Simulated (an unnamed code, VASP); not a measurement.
## One calculation of C, two programs

Contents of POSCAR:

```
C
1.0
    0.0000000000     -1.7834000000     -1.7834000000
   -1.7834000000      0.0000000000     -1.7834000000
    1.7834000000      1.7834000000     -3.5668000000
C
4
Direct
    0.7774699029      0.7774699029      0.7499999494
    0.2225300971      0.2225300971      0.2500000506
    0.4024699029      0.4024699029      0.8749999494
    0.8475300971      0.8475300971      0.3750000506
```

The input INCAR.step1:

```
SYSTEM = C
ALGO = Normal
EDIFF = 1E-5
ENCUT = 660
GGA = PE
GGA_COMPAT = .False.
ISMEAR = 0
LASPH = .True.
LCHARG = .False.
LREAL = .False.
LWAVE = .True.
NBANDS = 16
NELM = 120
PREC = Accurate
SIGMA = 0.05
```

INCAR.step2

```
SYSTEM = C
ALGO = Normal
EDIFF = 1E-6
ENCUT = 660
GGA_COMPAT = .False.
ISIF = 2
ISMEAR = 0
ISTART = 1
LASPH = .True.
LCHARG = .False.
LMIXTAU = .True.
LREAL = .False.
LWAVE = .False.
METAGGA = R2SCAN
NBANDS = 16
NELM = 120
PREC = Accurate
SIGMA = 0.05
```

The input KPOINTS:

```
k-points
0
Gamma
  12 12 10
  0 0 0
```

Input for the unnamed code:

```yaml
crystal:
  lattice:
    - [0.0, -1.7834, -1.7834]
    - [-1.7834, 0.0, -1.7834]
    - [1.7834, 1.7834, -3.5668]
  atoms:
    - { symbol: C, position: [0.7774699029, 0.7774699029, 0.7499999494] }
    - { symbol: C, position: [0.2225300971, 0.2225300971, 0.2500000506] }
    - { symbol: C, position: [0.4024699029, 0.4024699029, 0.8749999494] }
    - { symbol: C, position: [0.8475300971, 0.8475300971, 0.3750000506] }
basis:
  ecutwfc: 500
kpoints:
  mp_grid: { grid: [12, 12, 10] }
hamiltonian:
  xc: r2scan
scf:
  occupations: { method: gaussian, width: 0.05 }
output:
  forces: true
  stress: true
  eigenvalues: true
  write_density: true
  write_potential: true
  elf: true
  volumetric_format: npy
```

Change from the starting cell: mode 4 (559.6 1/cm) frozen in, largest displacement -0.120 Å.

Alike in both runs: task single point; functional r2SCAN; k mesh 12 × 12 × 10; occupations gaussian, width 0.05 eV; no spin polarisation.

```csv
,VASP,unnamed code
version,VASP 6.6.1,unnamed code
potentials or method,"VASP PAW PBE potentials, release 64 (C)","scalar-relativistic, plane waves, PAW"
plane-wave cutoff (eV),660,500
valence electrons in the cell,16,16
```

VASP gave:

- gap on the k mesh at the Fermi level (eV): 3.87
- least direct gap on the mesh (eV): 5.54
- pressure (GPa): -2.7
- traceless stress, the component that is largest in VASP (GPa): -3.48
- rms of the force components (eV/Å): 0.966

**Question.** Which values does the unnamed code return?

**Answer.** gap on the k mesh at the Fermi level (eV): 3.89; least direct gap on the mesh (eV): 5.58; pressure (GPa): -2.8; traceless stress, the component that is largest in VASP (GPa): -3.49; rms of the force components (eV/Å): 0.968.

VASP's potentials were made for PBE, not for r2SCAN. Atom by atom the forces differ by 0.003 eV/Å (rms over components).

How long it took:

- unnamed code: 9.2 s of wall time on 2 threads of an Arm Neoverse V1, started by `dft run input.yaml --threads 2 --pin off --max-ram 5120MiB --backend cpu --events-out ev --progress --plain --runs-dir out`.

Each run was timed once on a host shared with other jobs, which can slow it. A time includes anything else that the run computed. The unnamed code was a development build.
